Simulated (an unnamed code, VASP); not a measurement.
**AlMo9: VASP beside the unnamed code**

```xyz
10
Lattice="1.8247 2.5805 0.0000 -3.6493 2.5805 0.0000 0.0000 0.0000 20.9390" Properties=species:S:1:pos:R:3 pbc="T T T"
Mo    0.0000    0.0000    6.1020
Mo   -0.9123    2.5805    6.0713
Mo   -2.7370    3.8707    8.2086
Mo   -1.8247    1.2902    8.2405
Mo   -3.6493    2.5805   10.4896
Mo   -0.9123    2.5805   10.4461
Mo    0.9123    1.2902   12.6183
Mo   -1.8247    1.2902   12.8042
Mo   -0.9123    2.5805   14.8335
Al   -3.6493    2.5805   14.8806
```

Alike in both runs: functional PBE; k mesh 12 × 8 × 1; occupations methfessel-paxton of order 1, width 0.1 eV; no spin polarisation.

The unnamed code relaxed the structure, and its values are those at the end. VASP's run is a single point on that final structure, the one shown.

```csv
,VASP,unnamed code
version,VASP 6.6.1,unnamed code
potentials or method,"VASP PAW PBE potentials, release 64 (Mo_sv, Al), cutoff 400 eV","scalar-relativistic, plane waves, PAW"
valence electrons in the cell,129,129
```

VASP gave:

| Quantity | Value |
| --- | --- |
| gap on the k mesh at the Fermi level (eV) | none |
| rms of the force components (eV/Å) | 0.012 |

Task: What did the unnamed code give for the same quantities?

Result: gap on the k mesh at the Fermi level (eV): none; rms of the force components (eV/Å): 0.001.

A gap of «none» marks a metal or a gap that the smearing closes. The unnamed code's warnings: vacuum density over bound, xc potential rough in thin density.

How long it took:

|  | VASP | unnamed code |
| --- | --- | --- |
| wall time | not given | 220 s |
| run on | 1 core | 4 threads |
| processor | Intel Xeon Platinum 8375C (Ice Lake) | AMD EPYC 7R43 (Zen 3) |
| launch command | `mpirun -np 1 vasp_std > vasp.out` | `dft run input.yaml --threads 4 --pin off --max-ram 10240MiB --backend cpu --events-out ev --progress --plain --runs-dir out` |

Each time is that of a single run on a host shared with other jobs, which can slow it. The unnamed code's time covers its whole relaxation, of 6 steps. The unnamed code was a development build. These times show the scale of the cost.
